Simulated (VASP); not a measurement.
# ZrO2 (Fm-3m) in VASP: settings compared

ZrO2 is run at these levels: PBE, LDA, PBEsol, r2SCAN; tasks: single point.

Program: VASP 6.6.1. These are calculated values, not measurements. Logs are shortened: lines on timing, memory, paths and dates and some standing lists are left out, and cuts for length are marked.

**1. The cell of the first run**

The structure is cubic, space group Fm-3m (No. 225). Conventional cell: a = 5.090 Å, b = 5.090 Å, c = 5.090 Å, α = 90.00°, β = 90.00°, γ = 90.00°. Within 2.9 Å of Zr (site symmetry m-3m) lie 8 O at 2.20 Å. O (site symmetry -43m) has 4 Zr at 2.20 Å and 6 O at 2.55 Å within 2.9 Å.

**2. Single point, PBE**

The input, INCAR:

```
PREC     = Accurate       # precision mode
ENCUT    = 600            # plane-wave cutoff, eV
EDIFF    = 1E-6           # SCF threshold, eV
ISMEAR   = 0              # smearing method
SIGMA    = 0.01           # smearing width, eV
LREAL    = False          # projectors in reciprocal space
LASPH    = True           # aspherical terms in the spheres
NELM     = 120            # most SCF steps
ALGO     = Normal         # electronic algorithm
ISIF     = 2              # what is computed and relaxed
LWAVE    = False          # write WAVECAR
LCHARG   = False          # write CHGCAR
GGA      = PE             # functional
NBANDS   = 19             # bands
GGA_COMPAT= False
```

The input, KPOINTS:

```
Automatic mesh
0
Gamma
  6 6 6
```

The input, POSCAR:

```
ZrO2
1.0
    0.0000000000      2.5450727058      2.5450727058
    2.5450727058      0.0000000000      2.5450727058
    2.5450727058      2.5450727058      0.0000000000
Zr O
1 2
Direct
    0.0000000000      0.0000000000      0.0000000000
    0.7500000000      0.7500000000      0.7500000000
    0.2500000000      0.2500000000      0.2500000000
```

Potentials or basis: VASP PAW PBE potentials, release 64 (Zr_sv, O).

Command:

```
cat potpaw_PBE.64/Zr_sv/POTCAR potpaw_PBE.64/O/POTCAR > POTCAR
mpirun -np 1 vasp_std > vasp.out
```

OUTCAR:

```text
PREC = Accurate
   ENCUT = 600
   EDIFF = 1E-6
   ISMEAR = 0
   LREAL = False
   LASPH = True
   NELM = 120
   ISIF = 2
   GGA = PE

 ion  position               nearest neighbor table
   1  0.000  0.000  0.000-   2 2.20   2 2.20   2 2.20   2 2.20   3 2.20   3 2.20   3 2.20   3 2.20

   2  0.750  0.750  0.750-   1 2.20   1 2.20   1 2.20   1 2.20
   3  0.250  0.250  0.250-   1 2.20   1 2.20   1 2.20   1 2.20

  LATTYP: Found a face centered cubic cell.
 ALAT       =     5.0901454116

  Lattice vectors:

 A1 = (   0.0000000000,   2.5450727058,   2.5450727058)
 A2 = (   2.5450727058,   0.0000000000,   2.5450727058)
 A3 = (   2.5450727058,   2.5450727058,   0.0000000000)

Analysis of symmetry for initial positions (statically):
=====================================================================
 Subroutine PRICEL returns:
 Original cell was already a primitive cell.

 Routine SETGRP: Setting up the symmetry group for a
 face centered cubic supercell.

 Subroutine GETGRP returns: Found 48 space group operations
 (whereof 48 operations were pure point group operations)
 out of a pool of 48 trial point group operations.

The static configuration has the point symmetry O_h .

Analysis of symmetry for dynamics (positions and initial velocities):
=====================================================================
 Subroutine PRICEL returns:
 Original cell was already a primitive cell.

 Routine SETGRP: Setting up the symmetry group for a
 face centered cubic supercell.

 Subroutine GETGRP returns: Found 48 space group operations
 (whereof 48 operations were pure point group operations)
 out of a pool of 48 trial point group operations.

The dynamic configuration has the point symmetry O_h .

 Subroutine INISYM returns: Found 48 space group operations
 (whereof 48 operations are pure point group operations),
 and found     1 'primitive' translations

----------------------------------------------------------------------------------------

                                     Primitive cell

  volume of cell :      32.9709

  direct lattice vectors                    reciprocal lattice vectors
     0.000000000  2.545072706  2.545072706    -0.196458042  0.196458042  0.196458042
     2.545072706  0.000000000  2.545072706     0.196458042 -0.196458042  0.196458042
     2.545072706  2.545072706  0.000000000     0.196458042  0.196458042 -0.196458042

  length of vectors
     3.599276338  3.599276338  3.599276338     0.340275310  0.340275310  0.340275310

  position of ions in fractional coordinates (direct lattice)
     0.000000000  0.000000000  0.000000000
     0.750000000  0.750000000  0.750000000
     0.250000000  0.250000000  0.250000000

  ion indices of the primitive-cell ions
   primitive index   ion index
                 1           1
                 2           2
                 3           3

----------------------------------------------------------------------------------------

 KPOINTS: Automatic mesh

Automatic generation of k-mesh.
 Grid dimensions read from file:
 generate k-points for:    6    6    6

 Generating k-lattice:

  Cartesian coordinates                     Fractional coordinates (reciprocal lattice)
    -0.032743007  0.032743007  0.032743007     0.166666667  0.000000000  0.000000000
     0.032743007 -0.032743007  0.032743007     0.000000000  0.166666667  0.000000000
     0.032743007  0.032743007 -0.032743007     0.000000000  0.000000000  0.166666667

  Length of vectors
     0.056712552  0.056712552  0.056712552

  Shift w.r.t. Gamma in fractional coordinates (k-lattice)
     0.000000000  0.000000000  0.000000000

 Subroutine IBZKPT returns following result:
 ===========================================

 Found     16 irreducible k-points:

 Following reciprocal coordinates:
            Coordinates               Weight
  0.000000  0.000000  0.000000      1.000000
  0.166667  0.000000  0.000000      8.000000
  0.333333  0.000000  0.000000      8.000000
  0.500000  0.000000  0.000000      4.000000
  0.166667  0.166667  0.000000      6.000000
  0.333333  0.166667  0.000000     24.000000
[... 8 lines left out ...]
 -0.333333  0.333333  0.166667     24.000000
 -0.333333  0.500000  0.166667     12.000000
   k-points           NKPTS =     16   k-points in BZ     NKDIM =     16   number of bands    NBANDS=     19
   number of dos      NEDOS =    301   number of ions     NIONS =      3
   total plane-waves  NPLWV =  27000
   dimension x,y,z NGX =    30 NGY =   30 NGZ =   30
   dimension x,y,z NGXF=    60 NGYF=   60 NGZF=   60
   ions per type =               1   2
   NGX,Y,Z   is equivalent  to a cutoff of  13.86, 13.86, 13.86 a.u.
   NGXF,Y,Z  is equivalent  to a cutoff of  27.71, 27.71, 27.71 a.u.
 SYSTEM =  unknown system
   PREC   = accura    normal or accurate (medium, high low for compatibility)
   ISTART =      0    job   : 0-new  1-cont  2-samecut
   ICHARG =      2    charge: 1-file 2-atom 10-const
   ISPIN  =      1    spin polarized calculation?
   LNONCOLLINEAR =      F non collinear calculations
   LSORBIT =      F    spin-orbit coupling
   LASPH  =      T    aspherical Exc in radial PAW
   ENCUT  =  600.0 eV  44.10 Ry    6.64 a.u.   7.19  7.19  7.19*2*pi/ulx,y,z
   NELM   =    120;   NELMIN=  2; NELMDL= -5     # of ELM steps
   EDIFF  = 0.1E-05   stopping-criterion for ELM
   LREAL  =      F    real-space projection
   EDIFFG = 0.1E-04   stopping-criterion for IOM
   NSW    =      0    number of steps for IOM
   IBRION =     -1    ionic relax: 0-MD 1-quasi-New 2-CG
   NFREE  =      0    steps in history (QN), initial steepest desc. (CG)
   ISIF   =      2    stress and relaxation
   ISYM   =      2    0-nonsym 1-usesym 2-fastsym
   POTIM  = 0.5000    time-step for ionic-motion
   TEBEG  =    0.0;   TEEND  =   0.0 temperature during run
   PSTRESS=    0.0 pullay stress
   NELECT =      24.0000    total number of electrons
   NUPDOWN=      -1.0000    fix difference up-down
   EMIN   =  10.00;   EMAX   =-10.00  energy-range for DOS
   EFERMI =   0.00;   METHOD = LEGACY
   ISMEAR =     0;   SIGMA  =   0.01  broadening in eV -4-tet -1-fermi 0-gaus
   EFERMI_NEDOS =   21; number of points for ismear=-14 and -15
   IALGO  =     38    algorithm
   IMIX   =      4    mixing-type and parameters
     AMIX     =   0.40;   BMIX     =  1.00
     AMIX_MAG =   1.60;   BMIX_MAG =  1.00
  volume/ion in A,a.u.               =      10.99        74.17
  Fermi-wavevector in a.u.,A,eV,Ry     =   1.472657  2.782919 29.507224  2.168720
  Thomas-Fermi vector in A             =   2.587645
   LORBIT       =      0    0 simple, 1 ext, 2 COOP (PROOUT), +10 PAW based schemes
   GGA     = PE    functional components
   LHFCALC =     F    Hartree Fock is set to
   AEXX    =    0.0000 exact exchange contribution
   IVDW    =     0    specifies the selected vdW correction
   LEPSILON=     F    determine dielectric tensor
   LRPA    =     F    only Hartree local field effects (RPA)
 non-spin polarized calculation
 Gauss-broadening in eV      SIGMA  =   0.01
  energy-cutoff  :      600.00
  volume of cell :       32.97
 maximum number of plane-waves:      1113
 NGX is ok and might be reduce to    30
   NGX = 15   NGY = 15   NGZ = 15

 number of electron      23.9999995 magnetization

 Free energy of the ion-electron system (eV)
  ---------------------------------------------------
  ext. energy  EPLUGINS =         0.00000000
  ---------------------------------------------------
  free energy    TOTEN  =       -28.56590042 eV

  energy without entropy =      -28.56590042  energy(sigma->0) =      -28.56590042

 E-fermi :   7.4077     XC(G=0): -11.7820

 val. band max:        7.2205866009   @ k =   0.5000   0.5000   0.0000
 cond. band min:      10.5744204288   @ k =   0.0000   0.0000   0.0000
 fundamental gap:      3.3538338279
 Fermi energy:         7.4076536519

 k-point     1 :       0.0000    0.0000    0.0000
  band No.  band energies     occupation
      1     -40.8675      2.00000
      2     -18.6878      2.00000
      3     -18.6878      2.00000
      4     -18.6878      2.00000
      5     -10.9747      2.00000
      6      -8.4183      2.00000
[... 11 lines left out ...]
     18      16.5864      0.00000
     19      21.6060      0.00000

 k-point     2 :       0.1667    0.0000    0.0000
  band No.  band energies     occupation
      1     -40.8559      2.00000
      2     -18.8751      2.00000
      3     -18.7055      2.00000
      4     -18.7055      2.00000
      5     -10.6113      2.00000
      6      -8.6718      2.00000
[... 11 lines left out ...]
     18      16.2163      0.00000
     19      21.0443      0.00000

 k-point     3 :       0.3333    0.0000    0.0000
  band No.  band energies     occupation
      1     -40.8325      2.00000
      2     -19.2145      2.00000
      3     -18.7404      2.00000
      4     -18.7404      2.00000
      5     -10.0717      2.00000
      6      -8.9091      2.00000
[... 11 lines left out ...]
     18      16.6686      0.00000
     19      20.4940      0.00000

 k-point     4 :       0.5000    0.0000    0.0000
  band No.  band energies     occupation
      1     -40.8208      2.00000
      2     -19.3703      2.00000
      3     -18.7577      2.00000
      4     -18.7577      2.00000
      5     -10.0155      2.00000
      6      -8.7740      2.00000
[... 231 lines left out ...]
     18      18.0241      0.00000
     19      21.9054      0.00000

 k-point    15 :      -0.3333    0.3333    0.1667
  band No.  band energies     occupation
      1     -40.8092      2.00000
      2     -19.2225      2.00000
      3     -19.0606      2.00000
      4     -18.8256      2.00000
      5      -9.4252      2.00000
      6      -9.1181      2.00000
[... 11 lines left out ...]
     18      18.6478      0.00000
     19      22.2323      0.00000

 k-point    16 :      -0.3333    0.5000    0.1667
  band No.  band energies     occupation
      1     -40.8053      2.00000
      2     -19.2929      2.00000
      3     -19.0119      2.00000
      4     -18.8647      2.00000
      5      -9.4253      2.00000
      6      -9.0403      2.00000
[... 11 lines left out ...]
     18      19.7976      0.00000
     19      22.0572      0.00000

------------------------ aborting loop because EDIFF is reached ----------------------------------------

  FORCE on cell =-STRESS in cart. coord.  units (eV):
  Direction    XX          YY          ZZ          XY          YZ          ZX
  --------------------------------------------------------------------------------------
  -------------------------------------------------------------------------------------
  Total        0.7763590      0.7763590      0.7763590     -0.0000000      0.0000000      0.0000000
  in kB       37.7261593     37.7261593     37.7261593     -0.0000000      0.0000000      0.0000000
  external PRESSURE =      37.7261593 kB  Pullay stress =       0.0000000 kB

 VOLUME and BASIS-vectors are now :
 -----------------------------------------------------------------------------
  energy-cutoff  :      600.00
  volume of cell :       32.97
      direct lattice vectors                 reciprocal lattice vectors
     0.000000000  2.545072706  2.545072706    -0.196458042  0.196458042  0.196458042
     2.545072706  0.000000000  2.545072706     0.196458042 -0.196458042  0.196458042
     2.545072706  2.545072706  0.000000000     0.196458042  0.196458042 -0.196458042

 POSITION                                       TOTAL-FORCE (eV/Angst)
 -----------------------------------------------------------------------------------
      0.00000      0.00000      0.00000        -0.000000     -0.000000      0.000000
      3.81761      3.81761      3.81761         0.000000     -0.000000     -0.000000
      1.27254      1.27254      1.27254         0.000000      0.000000      0.000000
 -----------------------------------------------------------------------------------
    total drift:                                0.000000     -0.000000      0.000000

  FREE ENERGIE OF THE ION-ELECTRON SYSTEM (eV)
  ---------------------------------------------------
  free  energy   TOTEN  =       -28.5659004174 eV

  energy  without entropy=      -28.5659004174  energy(sigma->0) =      -28.56590042
```

It used 37 s of CPU time on 1 thread of AMD EPYC 7R43 64-Core Processor (Zen 3), with other jobs on the host.

Results:

```yaml
Free_energy: -28.5659 eV
Pressure: 3.8 GPa
Band_gap_on_the_k_mesh: 3.35 eV (least direct gap 3.80 eV)
```

Caveat: the cell stands under pressure. A k mesh can miss the band edges.

**3. Single point, PBE**

The input, INCAR:

```
SYSTEM = ZrO2
ALGO = Normal ; EDIFF = 1E-6
ENCUT = 600 ; GGA = PE
GGA_COMPAT = .FALSE. ; ISIF = 2
ISMEAR = -1 ; LASPH = .TRUE.
LCHARG = .FALSE. ; LREAL = .FALSE.
LWAVE = .FALSE. ; NBANDS = 19
NELM = 120 ; PREC = Accurate
SIGMA = 0.02
```

The input, KPOINTS:

```
k-points
0
G
  8 8 8
  0 0 0
```

POSCAR is that of step 2.

Potentials or basis: VASP PAW PBE potentials, release 64 (Zr_sv, O).

Command:

```
cat potpaw_PBE.64/Zr_sv/POTCAR potpaw_PBE.64/O/POTCAR > POTCAR
mpirun -np 1 vasp_std > vasp.out
```

It used 62 s of CPU time on 1 thread of AMD EPYC 7R43 64-Core Processor (Zen 3), with other jobs on the host.

Results (log left out):

```yaml
Free_energy: -28.5660 eV
Pressure: 3.8 GPa
Band_gap_on_the_k_mesh: 3.35 eV (least direct gap 3.80 eV)
```

Levels at points of the mesh, in eV from the valence-band top:
| k point | band 8 | band 9 | band 10 | band 11 | band 12 | band 13 | band 14 | band 15 | band 16 | band 17 |
| --- | --- | --- | --- | --- | --- | --- | --- | --- | --- | --- |
| (0.00, 0.00, 0.00) | -5.23 | -5.23 | -0.53 | -0.53 | -0.53 | 3.35 | 3.35 | 6.58 | 9.37 | 9.37 |
| (0.50, 0.00, 0.00) | -4.22 | -2.53 | -2.47 | -1.64 | -1.64 | 3.99 | 3.99 | 6.09 | 8.46 | 8.46 |
| (0.50, 0.50, 0.00) | -3.15 | -3.15 | -1.51 | -1.51 | 0.00 | 3.80 | 4.74 | 5.83 | 7.28 | 7.28 |

Caveat: the cell stands under pressure. A k mesh can miss the band edges.

**4. Single point, LDA**

The input, INCAR:

```
PREC = Accurate ; ENCUT = 600
EDIFF = 1E-6 ; ISMEAR = 0
SIGMA = 0.01 ; LREAL = F
LASPH = T ; NELM = 120
ALGO = Normal ; ISIF = 2
LWAVE = F ; LCHARG = T
LELF = T ; LVHAR = T
NBANDS = 19 ; GGA_COMPAT = F
```

The input, KPOINTS:

```
regular mesh
0
Gamma
  8 8 8
```

POSCAR is that of step 3.

Potentials or basis: VASP PAW LDA potentials, release 64 (Zr_sv, O).

Command:

```
cat potpaw_LDA.64/Zr_sv/POTCAR potpaw_LDA.64/O/POTCAR > POTCAR
mpirun -np 1 vasp_std > vasp.out
```

Wall time 99 s (1 thread of AMD EPYC 7R43 (Zen 3), shared host); peak memory 0.12 GiB.

It converged, with:

```
Free energy            : -31.3429 eV
Pressure               : -9.0 GPa
Band gap on the k mesh : 3.23 eV (least direct gap 3.65 eV)
```

Levels at points of the mesh, in eV from the valence-band top:
```
           k point  band 8  band 9  band 10  band 11  band 12  band 13  band 14  band 15  band 16  band 17
(0.00, 0.00, 0.00)   -5.29   -5.29    -0.54    -0.54    -0.54     3.23     3.23     6.39     9.39     9.39
(0.50, 0.00, 0.00)   -4.27   -2.57    -2.50    -1.66    -1.66     3.89     3.89     6.12     8.47     8.47
(0.50, 0.50, 0.00)   -3.18   -3.18    -1.52    -1.52     0.00     3.65     4.65     5.86     7.28     7.28
```

Caveat: the cell stands under tension. A k mesh can miss the band edges.

**5. Single point, PBEsol**

The input, INCAR:

```
SYSTEM = ZrO2
PREC     = Accurate       ! precision mode
ENCUT    = 600            ! plane-wave cutoff, eV
EDIFF    = 1E-6           ! SCF threshold, eV
ISMEAR   = 0              ! smearing method
SIGMA    = 0.01           ! smearing width, eV
LREAL    = .FALSE.        ! projectors in reciprocal space
LASPH    = .TRUE.         ! aspherical terms in the spheres
NELM     = 120            ! most SCF steps
ALGO     = Normal         ! electronic algorithm
ISIF     = 2              ! what is computed and relaxed
LWAVE    = .FALSE.        ! write WAVECAR
LCHARG   = .FALSE.        ! write CHGCAR
GGA      = PS             ! functional
NBANDS   = 19             ! bands
GGA_COMPAT= .FALSE.
```

The input, KPOINTS:

```
regular mesh
0
G
  8 8 8
  0 0 0
```

POSCAR is that of step 4.

Potentials or basis: VASP PAW PBE potentials, release 64 (Zr_sv, O).

Command:

```
cat potpaw_PBE.64/Zr_sv/POTCAR potpaw_PBE.64/O/POTCAR > POTCAR
mpirun -np 1 vasp_std > vasp.out
```

Run time: 90 s. Hardware: 1 thread of AMD EPYC 7R43 (Zen 3), shared host; peak memory 0.14 GiB.

The run converged. Its results:

| Item | Value |
| --- | --- |
| Free energy | -29.9255 eV |
| Pressure | -3.6 GPa |
| Band gap on the k mesh | 3.28 eV (least direct gap 3.71 eV) |

Levels at points of the mesh, in eV from the valence-band top:
| k point | band 9 | band 10 | band 11 | band 12 | band 13 | band 14 | band 15 | band 16 |
| --- | --- | --- | --- | --- | --- | --- | --- | --- |
| (0.00, 0.00, 0.00) | -5.28 | -0.54 | -0.54 | -0.54 | 3.28 | 3.28 | 6.37 | 9.40 |
| (0.50, 0.00, 0.00) | -2.57 | -2.51 | -1.66 | -1.66 | 3.94 | 3.94 | 6.09 | 8.48 |
| (0.50, 0.50, 0.00) | -3.18 | -1.52 | -1.52 | 0.00 | 3.71 | 4.70 | 5.83 | 7.29 |

Caveat: the cell stands under tension; the PAW data sets were made with another functional, which shifts forces and pressure a little. A k mesh can miss the band edges.

**6. Single point, r2SCAN**

POSCAR is that of step 5.

The input, INCAR.step1:

```
ALGO = Normal
EDIFF = 1E-5
ENCUT = 660
GGA = PE
GGA_COMPAT = False
ISMEAR = 0
LASPH = True
LCHARG = False
LREAL = False
LWAVE = True
NBANDS = 19
NELM = 120
PREC = Accurate
SIGMA = 0.01
```

The input, INCAR.step2:

```
ALGO = Normal
EDIFF = 1E-6
ENCUT = 660
GGA_COMPAT = False
ISIF = 2
ISMEAR = 0
ISTART = 1
LASPH = True
LCHARG = True
LELF = True
LMIXTAU = True
LREAL = False
LVHAR = True
LWAVE = False
METAGGA = R2SCAN
NBANDS = 19
NELM = 120
PREC = Accurate
SIGMA = 0.01
```

The input, KPOINTS:

```
k-points
0
Gamma
  8 8 8
```

Potentials or basis: VASP PAW PBE potentials, release 64 (Zr_sv, O).

Command:

```
cat potpaw_PBE.64/Zr_sv/POTCAR potpaw_PBE.64/O/POTCAR > POTCAR
cp INCAR.step1 INCAR
mpirun -np 1 vasp_std > vasp.out
cp INCAR.step2 INCAR
mpirun -np 1 vasp_std > vasp.out
```

Wall time 6.6 min (1 thread of AMD EPYC 7R43 (Zen 3), shared host); peak memory 0.15 GiB.

Results (log left out):

```
Free energy            : -45.8661 eV
Pressure               : -0.1 GPa
Band gap on the k mesh : 3.87 eV (least direct gap 4.27 eV)
```

Levels at points of the mesh, in eV from the valence-band top:
| k point | band 9 | band 10 | band 11 | band 12 | band 13 | band 14 | band 15 | band 16 |
| --- | --- | --- | --- | --- | --- | --- | --- | --- |
| (0.00, 0.00, 0.00) | -5.32 | -0.55 | -0.55 | -0.55 | 3.87 | 3.87 | 7.18 | 9.97 |
| (0.50, 0.00, 0.00) | -2.59 | -2.50 | -1.68 | -1.68 | 4.49 | 4.49 | 6.62 | 9.04 |
| (0.50, 0.50, 0.00) | -3.22 | -1.52 | -1.52 | 0.00 | 4.27 | 5.25 | 6.38 | 7.82 |

Caveat: the PAW data sets were made with another functional, which shifts forces and pressure a little.

**7. Summary**

| level | potentials or basis | k mesh | cutoff (eV) | smearing | gap on the mesh (eV) | pressure (GPa) |
| --- | --- | --- | --- | --- | --- | --- |
| PBE | VASP PAW PBE potentials, release 64 (Zr_sv, O) | 6 × 6 × 6 | 600 | gaussian 0.01 eV | 3.35 | 3.8 |
| PBE | VASP PAW PBE potentials, release 64 (Zr_sv, O) | 8 × 8 × 8 | 600 | fermi-dirac 0.02 eV | 3.35 | 3.8 |
| LDA | VASP PAW LDA potentials, release 64 (Zr_sv, O) | 8 × 8 × 8 | 600 | gaussian 0.01 eV | 3.23 | -9.0 |
| PBEsol | VASP PAW PBE potentials, release 64 (Zr_sv, O) | 8 × 8 × 8 | 600 | gaussian 0.01 eV | 3.28 | -3.6 |
| r2SCAN | VASP PAW PBE potentials, release 64 (Zr_sv, O) | 8 × 8 × 8 | 660 | gaussian 0.01 eV | 3.87 | -0.1 |

Alike in all rows: task single point; no spin polarisation; cell as given.

Caveats: the cell stands under pressure (at least some runs); the cell stands under tension (at least some runs); the PAW data sets were made with another functional, which shifts forces and pressure a little (at least some runs).

Absolute energies hang on the potentials; compare differences alone.
